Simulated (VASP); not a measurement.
# PbSO in VASP: notebook

The runs below take PbSO through single point, with r2SCAN, PBE0.

Program: VASP 6.6.1. These are calculated values, not measurements. Logs are shortened: lines on timing, memory, paths and dates and some standing lists are left out, and cuts for length are marked.

## Step 1: The cell of the first run

The cell holds a slab with vacuum, 3 atoms: a = 3.601 Å, b = 3.601 Å, c = 29.366 Å, α = 90.00°, β = 90.00°, γ = 120.00°.

## Step 2: Single point, r2SCAN

POSCAR reads:

```
PbSO
1.0
    3.6008601086      0.0000000000      0.0000000000
   -1.8004300543      3.1184363295      0.0000000000
    0.0000000000      0.0000000000     29.3658943288
Pb O S
1 1 1
Direct
    0.0000000000      0.0000000000      0.3136998290
    0.3333333333      0.6666666667      0.3459465917
    0.6666666667      0.3333333333      0.2597875219
```

INCAR.step1 reads:

```
ALGO = Normal
DIPOL = 0.5 0.5 0.306
EDIFF = 1E-4
ENCUT = 520
GGA = PE
IDIPOL = 3
ISMEAR = -1
LASPH = T
LCHARG = F
LDIPOL = T
LREAL = F
LWAVE = T
NBANDS = 20
NELM = 60
PREC = Accurate
SIGMA = 0.02
```

INCAR.step2 reads:

```
ALGO = Normal
DIPOL = 0.5 0.5 0.306
EDIFF = 1E-7
ENCUT = 520
IDIPOL = 3
ISIF = 2
ISMEAR = -1
ISTART = 1
LASPH = T
LCHARG = F
LDIPOL = T
LMIXTAU = T
LREAL = F
LWAVE = F
METAGGA = R2SCAN
NBANDS = 20
NELM = 60
PREC = Accurate
SIGMA = 0.02
```

KPOINTS reads:

```
k-points
0
Gamma
  12 12 1
```

Potentials or basis: VASP PAW PBE potentials, release 64 (Pb_d, O, S).

Command:

```bash
$ cat potpaw_PBE.64/Pb_d/POTCAR potpaw_PBE.64/O/POTCAR potpaw_PBE.64/S/POTCAR > POTCAR
$ cp INCAR.step1 INCAR
$ mpirun -np 1 vasp_std > vasp.out
$ cp INCAR.step2 INCAR
$ mpirun -np 1 vasp_std > vasp.out
```

OUTCAR:

```text
EDIFF = 1E-7
   ENCUT = 520
   ISIF = 2
   ISMEAR = -1
   ISTART = 1
   LASPH = T
   LREAL = F
   METAGGA = R2SCAN
   NELM = 60
   PREC = Accurate

 ion  position               nearest neighbor table
   1  0.000  0.000  0.314-   2 2.28   2 2.28   2 2.28   3 2.61   3 2.61   3 2.61
   2  0.333  0.667  0.346-   1 2.28   1 2.28   1 2.28
   3  0.667  0.333  0.260-   1 2.61   1 2.61   1 2.61

  LATTYP: Found a hexagonal cell.
 ALAT       =     3.6008601086
 C/A-ratio  =     8.1552444258

  Lattice vectors:

 A1 = (   3.6008601086,   0.0000000000,   0.0000000000)
 A2 = (  -1.8004300543,   3.1184363295,   0.0000000000)
 A3 = (   0.0000000000,   0.0000000000,  29.3658943288)

Analysis of symmetry for initial positions (statically):
=====================================================================
 Subroutine PRICEL returns:
 Original cell was already a primitive cell.

 Routine SETGRP: Setting up the symmetry group for a
 hexagonal supercell.

 Subroutine GETGRP returns: Found  6 space group operations
 (whereof  6 operations were pure point group operations)
 out of a pool of 24 trial point group operations.

The static configuration has the point symmetry C_3v.

Analysis of symmetry for dynamics (positions and initial velocities):
=====================================================================
 Subroutine PRICEL returns:
 Original cell was already a primitive cell.

 Routine SETGRP: Setting up the symmetry group for a
 hexagonal supercell.

 Subroutine GETGRP returns: Found  6 space group operations
 (whereof  6 operations were pure point group operations)
 out of a pool of 24 trial point group operations.

The dynamic configuration has the point symmetry C_3v.

 Subroutine INISYM returns: Found  6 space group operations
 (whereof  6 operations are pure point group operations),
 and found     1 'primitive' translations

----------------------------------------------------------------------------------------

                                     Primitive cell

  volume of cell :     329.7512

  direct lattice vectors                    reciprocal lattice vectors
     3.600860109  0.000000000  0.000000000     0.277711427  0.160336767  0.000000000
    -1.800430054  3.118436330  0.000000000     0.000000000  0.320673535  0.000000000
     0.000000000  0.000000000 29.365894329     0.000000000  0.000000000  0.034053109

  length of vectors
     3.600860109  3.600860109 29.365894329     0.320673535  0.320673535  0.034053109

  position of ions in fractional coordinates (direct lattice)
     0.000000000  0.000000000  0.313699829
     0.333333333  0.666666667  0.345946592
     0.666666667  0.333333333  0.259787522

  ion indices of the primitive-cell ions
   primitive index   ion index
                 1           1
                 2           2
                 3           3

----------------------------------------------------------------------------------------

 KPOINTS: k-points

Automatic generation of k-mesh.
 Grid dimensions read from file:
 generate k-points for:   12   12    1

 Generating k-lattice:

  Cartesian coordinates                     Fractional coordinates (reciprocal lattice)
     0.023142619  0.013361397  0.000000000     0.083333333  0.000000000  0.000000000
     0.000000000  0.026722795  0.000000000     0.000000000  0.083333333  0.000000000
     0.000000000  0.000000000  0.034053109     0.000000000  0.000000000  1.000000000

  Length of vectors
     0.026722795  0.026722795  0.034053109

  Shift w.r.t. Gamma in fractional coordinates (k-lattice)
     0.000000000  0.000000000  0.000000000

 Subroutine IBZKPT returns following result:
 ===========================================

 Found     19 irreducible k-points:

 Following reciprocal coordinates:
            Coordinates               Weight
  0.000000  0.000000  0.000000      1.000000
  0.083333 -0.000000  0.000000      6.000000
  0.166667 -0.000000  0.000000      6.000000
  0.250000  0.000000  0.000000      6.000000
  0.333333 -0.000000  0.000000      6.000000
  0.416667  0.000000  0.000000      6.000000
[... 11 lines left out ...]
  0.333333  0.250000  0.000000     12.000000
  0.333333  0.333333  0.000000      2.000000
   k-points           NKPTS =     19   k-points in BZ     NKDIM =     19   number of bands    NBANDS=     20
   number of dos      NEDOS =    301   number of ions     NIONS =      3
   total plane-waves  NPLWV = 175616
   dimension x,y,z NGX =    28 NGY =   28 NGZ =  224
   dimension x,y,z NGXF=    56 NGYF=   56 NGZF=  448
   ions per type =               1   1   1
   NGX,Y,Z   is equivalent  to a cutoff of  12.93, 12.93, 12.68 a.u.
   NGXF,Y,Z  is equivalent  to a cutoff of  25.85, 25.85, 25.36 a.u.
 SYSTEM =  unknown system
   PREC   = accura    normal or accurate (medium, high low for compatibility)
   ISTART =      1    job   : 0-new  1-cont  2-samecut
   ICHARG =      0    charge: 1-file 2-atom 10-const
   ISPIN  =      1    spin polarized calculation?
   LNONCOLLINEAR =      F non collinear calculations
   LSORBIT =      F    spin-orbit coupling
   LASPH  =      T    aspherical Exc in radial PAW
   ENCUT  =  520.0 eV  38.22 Ry    6.18 a.u.   6.70  6.70 54.60*2*pi/ulx,y,z
   NELM   =     60;   NELMIN=  2; NELMDL=  0     # of ELM steps
   EDIFF  = 0.1E-06   stopping-criterion for ELM
   LREAL  =      F    real-space projection
   EDIFFG = 0.1E-05   stopping-criterion for IOM
   NSW    =      0    number of steps for IOM
   IBRION =     -1    ionic relax: 0-MD 1-quasi-New 2-CG
   NFREE  =      0    steps in history (QN), initial steepest desc. (CG)
   ISIF   =      2    stress and relaxation
   ISYM   =      2    0-nonsym 1-usesym 2-fastsym
   POTIM  = 0.5000    time-step for ionic-motion
   TEBEG  =    0.0;   TEEND  =   0.0 temperature during run
   PSTRESS=    0.0 pullay stress
   NELECT =      26.0000    total number of electrons
   NUPDOWN=      -1.0000    fix difference up-down
   EMIN   =  10.00;   EMAX   =-10.00  energy-range for DOS
   EFERMI =   0.00;   METHOD = LEGACY
   ISMEAR =    -1;   SIGMA  =   0.02  broadening in eV -4-tet -1-fermi 0-gaus
   EFERMI_NEDOS =   21; number of points for ismear=-14 and -15
   IALGO  =     38    algorithm
   IMIX   =      4    mixing-type and parameters
     AMIX     =   0.40;   BMIX     =  1.00
     AMIX_MAG =   1.60;   BMIX_MAG =  1.00
  volume/ion in A,a.u.               =     109.92       741.76
  Fermi-wavevector in a.u.,A,eV,Ry     =   0.702000  1.326588  6.705007  0.492804
  Thomas-Fermi vector in A             =   1.786580
   LORBIT       =      0    0 simple, 1 ext, 2 COOP (PROOUT), +10 PAW based schemes
   METAGGA = R2SCAN    functional components
   LHFCALC =     F    Hartree Fock is set to
   AEXX    =    0.0000 exact exchange contribution
   IVDW    =     0    specifies the selected vdW correction
   LEPSILON=     F    determine dielectric tensor
   LRPA    =     F    only Hartree local field effects (RPA)
 non-spin polarized calculation
  energy-cutoff  :      520.00
  volume of cell :      329.75
 maximum number of plane-waves:      8953
 NGX is ok and might be reduce to    28
   NGX = 13   NGY = 13   NGZ =109

 number of electron      25.9999997 magnetization

 dipolmoment           0.000000      0.000000      0.008261 electrons x Angstroem

 Free energy of the ion-electron system (eV)
  ---------------------------------------------------
  ext. energy  EPLUGINS =         0.00000000
  ---------------------------------------------------
  free energy    TOTEN  =       -71.15385437 eV

  energy without entropy =      -71.15385411  energy(sigma->0) =      -71.15385424

 E-fermi :  -4.5837     XC(G=0):  -2.0617

 val. band max:       -4.8044956147   @ k =   0.0000   0.0000   0.0000
 cond. band min:      -4.3811186152   @ k =   0.0000   0.0000   0.0000
 fundamental gap:      0.4233769995
 Fermi energy:        -4.5836619094

 k-point     1 :       0.0000    0.0000    0.0000
  band No.  band energies     occupation
      1     -23.6842      2.00000
      2     -21.7341      2.00000
      3     -21.7341      2.00000
      4     -21.5253      2.00000
      5     -21.5253      2.00000
      6     -21.4679      2.00000
[... 12 lines left out ...]
     19       2.4646      0.00000
     20       2.6230      0.00000

 k-point     2 :       0.0833   -0.0000    0.0000
  band No.  band energies     occupation
      1     -23.6823      2.00000
      2     -21.7398      2.00000
      3     -21.7211      2.00000
      4     -21.5398      2.00000
      5     -21.5250      2.00000
      6     -21.4323      2.00000
[... 12 lines left out ...]
     19       2.5108      0.00000
     20       2.5866      0.00000

 k-point     3 :       0.1667   -0.0000    0.0000
  band No.  band energies     occupation
      1     -23.6858      2.00000
      2     -21.7290      2.00000
      3     -21.6888      2.00000
      4     -21.5627      2.00000
      5     -21.5205      2.00000
      6     -21.3572      2.00000
[... 12 lines left out ...]
     19       2.7627      0.00000
     20       2.9095      0.00000

 k-point     4 :       0.2500    0.0000    0.0000
  band No.  band energies     occupation
      1     -23.7092      2.00000
      2     -21.6829      2.00000
      3     -21.6573      2.00000
      4     -21.5774      2.00000
      5     -21.5006      2.00000
      6     -21.2550      2.00000
[... 314 lines left out ...]
 k-point    18 :       0.3333    0.2500    0.0000
  band No.  band energies     occupation
      1     -23.7804      2.00000
      2     -21.8629      2.00000
      3     -21.5871      2.00000
      4     -21.5227      2.00000
      5     -21.4819      2.00000
      6     -20.5863      2.00000
[... 12 lines left out ...]
     19       5.4320      0.00000
     20       5.7606      0.00000

 k-point    19 :       0.3333    0.3333    0.0000
  band No.  band energies     occupation
      1     -23.7804      2.00000
      2     -21.8910      2.00000
      3     -21.5635      2.00000
      4     -21.5164      2.00000
      5     -21.5101      2.00000
      6     -20.5164      2.00000
[... 12 lines left out ...]
     19       5.7089      0.00000
     20       5.8655      0.00000

------------------------ aborting loop because EDIFF is reached ----------------------------------------

 vacuum level on the upper side and lower side of the slab       (xc-potential included)         0.066        -0.063

  FORCE on cell =-STRESS in cart. coord.  units (eV):
  Direction    XX          YY          ZZ          XY          YZ          ZX
  --------------------------------------------------------------------------------------
  -------------------------------------------------------------------------------------
  Total        0.1347238      0.1347238      0.0179691      0.0000000     -0.0000000      0.0000000
  in kB        0.6545888      0.6545888      0.0873075      0.0000000     -0.0000000      0.0000000
  external PRESSURE =       0.4654951 kB  Pullay stress =       0.0000000 kB

 VOLUME and BASIS-vectors are now :
 -----------------------------------------------------------------------------
  energy-cutoff  :      520.00
  volume of cell :      329.75
      direct lattice vectors                 reciprocal lattice vectors
     3.600860109  0.000000000  0.000000000     0.277711427  0.160336767  0.000000000
    -1.800430054  3.118436330  0.000000000     0.000000000  0.320673535  0.000000000
     0.000000000  0.000000000 29.365894329     0.000000000  0.000000000  0.034053109

 POSITION                                       TOTAL-FORCE (eV/Angst)
 -----------------------------------------------------------------------------------
      0.00000      0.00000      9.21208         0.000000     -0.000000     -0.063366
     -0.00000      2.07896     10.15903        -0.000000     -0.000000      0.065082
      1.80043      1.03948      7.62889         0.000000      0.000000     -0.001716
 -----------------------------------------------------------------------------------
    total drift:                               -0.000001      0.000000     -0.000473

  FREE ENERGIE OF THE ION-ELECTRON SYSTEM (eV)
  ---------------------------------------------------
  free  energy   TOTEN  =       -71.1538543686 eV

  energy  without entropy=      -71.1538541058  energy(sigma->0) =      -71.15385424

 vacuum level on the upper side and lower side of the slab         1.996         1.865
```

It took 28 min on 1 thread of AMD EPYC 7R43 (Zen 3), shared host; peak memory 0.5 GiB.

What came out:

```
Free energy            : -71.1539 eV
Largest force          : 0.065 eV/Å
Band gap on the k mesh : 0.42 eV
```

Forces in eV/Å, atoms in the order of the input:
```
Pb   0.000  0.000 -0.063
O    0.000  0.000  0.065
S    0.000  0.000 -0.002
```

Levels at points of the mesh, in eV from the valence-band top:
```tsv
k point	band 11	band 12	band 13	band 14	band 15	band 16
(0.00, 0.00, 0.00)	-1.46	0.00	0.00	0.42	4.76	6.65
(0.50, 0.00, 0.00)	-2.18	-0.94	-0.48	1.17	5.39	7.09
```

Caveat: the PAW data sets were made with another functional, which shifts forces and pressure a little; spin-orbit coupling is left out, which moves the levels of the heavy elements.

## Step 3: Single point, r2SCAN

POSCAR is that of step 2.

INCAR.step1 reads:

```
PREC = Accurate
ENCUT = 520
ISMEAR = 0
SIGMA = 0.01
LREAL = False
LASPH = True
NELM = 80
LDIPOL = True
IDIPOL = 3
DIPOL = 0.5 0.5 0.306
NBANDS = 20
GGA = PE
ALGO = Normal
EDIFF = 1E-4
LWAVE = True
LCHARG = False
```

INCAR.step2 reads:

```
PREC = Accurate
ENCUT = 520
EDIFF = 1E-6
ISMEAR = 0
SIGMA = 0.01
LREAL = False
LASPH = True
NELM = 80
ALGO = Normal
ISIF = 2
LWAVE = False
LCHARG = True
LDIPOL = True
IDIPOL = 3
DIPOL = 0.5 0.5 0.306
METAGGA = R2SCAN
LMIXTAU = True
LELF = True
LVHAR = True
LVACPOTAV = True
NBANDS = 20
ISTART = 1
```

KPOINTS reads:

```
Automatic mesh
0
Gamma
  12 12 1
```

Potentials or basis: VASP PAW PBE potentials, release 64 (Pb_d, O, S).

Command:

```bash
$ cat potpaw_PBE.64/Pb_d/POTCAR potpaw_PBE.64/O/POTCAR potpaw_PBE.64/S/POTCAR > POTCAR
$ cp INCAR.step1 INCAR
$ mpirun -np 1 vasp_std > vasp.out
$ cp INCAR.step2 INCAR
$ mpirun -np 1 vasp_std > vasp.out
```

Run time: 21 min. Hardware: 1 thread of AMD EPYC 7R43 (Zen 3), shared host; peak memory 0.48 GiB.

It converged, with:

```
Free energy                            : -71.1539 eV
Largest force                          : 0.065 eV/Å
Band gap on the k mesh                 : 0.42 eV
Ionisation potential of the upper face : 6.80 eV
```

Forces in eV/Å, atoms in the order of the input:
```
Pb   0.000  0.000 -0.063
O    0.000  0.000  0.065
S    0.000  0.000 -0.002
```

Levels at points of the mesh, in eV from the valence-band top:
```csv
k point,band 10,band 11,band 12,band 13,band 14,band 15,band 16,band 17
"(0.00, 0.00, 0.00)",-2.25,-1.46,0.00,0.00,0.42,4.76,6.66,6.76
"(0.50, 0.00, 0.00)",-3.33,-2.18,-0.94,-0.48,1.17,5.39,7.09,8.30
```

Caveat: the PAW data sets were made with another functional, which shifts forces and pressure a little; spin-orbit coupling is left out, which moves the levels of the heavy elements.

## Step 4: Single point, PBE0

POSCAR is that of step 3.

INCAR.step1 reads:

```
SYSTEM = PbSO
PREC = Accurate
ENCUT = 520
EDIFF = 1E-5
ISMEAR = 0
SIGMA = 0.01
LREAL = .False.
LASPH = .True.
NELM = 60
ALGO = Normal
ISIF = 2
LWAVE = .True.
LDIPOL = .True.
IDIPOL = 3
DIPOL = 0.5 0.5 0.306
GGA = PE
NBANDS = 20
```

INCAR.step2 reads:

```
SYSTEM = PbSO
PREC = Accurate
ENCUT = 520
EDIFF = 1E-6
ISMEAR = 0
SIGMA = 0.01
LREAL = .False.
LASPH = .True.
NELM = 60
ALGO = Normal
ISIF = 2
LWAVE = .False.
LCHARG = .True.
LDIPOL = .True.
IDIPOL = 3
DIPOL = 0.5 0.5 0.306
GGA = PE
LHFCALC = .True.
AEXX = 0.25
PRECFOCK = Normal
LELF = .True.
LVHAR = .True.
LVACPOTAV = .True.
ISTART = 1
NBANDS = 20
```

KPOINTS reads:

```
regular mesh
0
Gamma
  6 6 1
  0 0 0
```

Command:

```bash
$ cat potpaw_PBE.64/Pb_d/POTCAR potpaw_PBE.64/O/POTCAR potpaw_PBE.64/S/POTCAR > POTCAR
$ cp INCAR.step1 INCAR
$ mpirun -np 1 vasp_std > vasp.out
$ cp INCAR.step2 INCAR
$ mpirun -np 1 vasp_std > vasp.out
```

Wall time 69 min (1 thread of Intel Xeon 8259CL, shared host); peak memory 0.56 GiB.

The run converged. Its results:

```
Free energy                            : -18.3516 eV
Largest force                          : 0.350 eV/Å
Band gap on the k mesh                 : 1.60 eV
Ionisation potential of the upper face : 7.55 eV
```

Forces on the atoms (eV/Å):
```
Pb   0.000  0.000 -0.126
O    0.000  0.000 -0.224
S    0.000  0.000  0.350
```

Levels at points of the mesh, in eV from the valence-band top:
```csv
k point,band 9,band 10,band 11,band 12,band 13,band 14,band 15,band 16,band 17,band 18
"(0.00, 0.00, 0.00)",-2.50,-2.50,-1.89,0.00,0.00,1.60,5.90,7.34,7.43,7.66
"(0.50, 0.00, 0.00)",-4.94,-3.66,-2.60,-1.13,-0.54,2.47,6.60,8.52,9.47,10.08
```

Caveat: the PAW data sets were made with another functional, which shifts forces and pressure a little; spin-orbit coupling is left out, which moves the levels of the heavy elements.

## Step 5: Summary

| level | k mesh | smearing | grid for exact exchange (PRECFOCK) | share of exact exchange | gap on the mesh (eV) | largest force (eV/Å) |
| --- | --- | --- | --- | --- | --- | --- |
| r2SCAN | 12 × 12 × 1 | fermi-dirac 0.02 eV | - | - | 0.42 | 0.07 |
| r2SCAN | 12 × 12 × 1 | gaussian 0.01 eV | - | - | 0.42 | 0.07 |
| PBE0 | 6 × 6 × 1 | gaussian 0.01 eV | Normal | 0.25 | 1.60 | 0.35 |

Alike in all rows: task single point; potentials or basis VASP PAW PBE potentials, release 64 (Pb_d, O, S); no spin polarisation; cell a = 3.601, b = 3.601, c = 29.366 Å, angles 90.0, 90.0, 120.0°, 3 atoms; cutoff (eV) 520.

On the cell as given the gap runs from 0.42 eV (r2SCAN) to 1.60 eV (PBE0); the meshes differ, which moves gaps too.

Caveats: the PAW data sets were made with another functional, which shifts forces and pressure a little; spin-orbit coupling is left out, which moves the levels of the heavy elements.

Absolute energies hang on the potentials; compare differences alone.
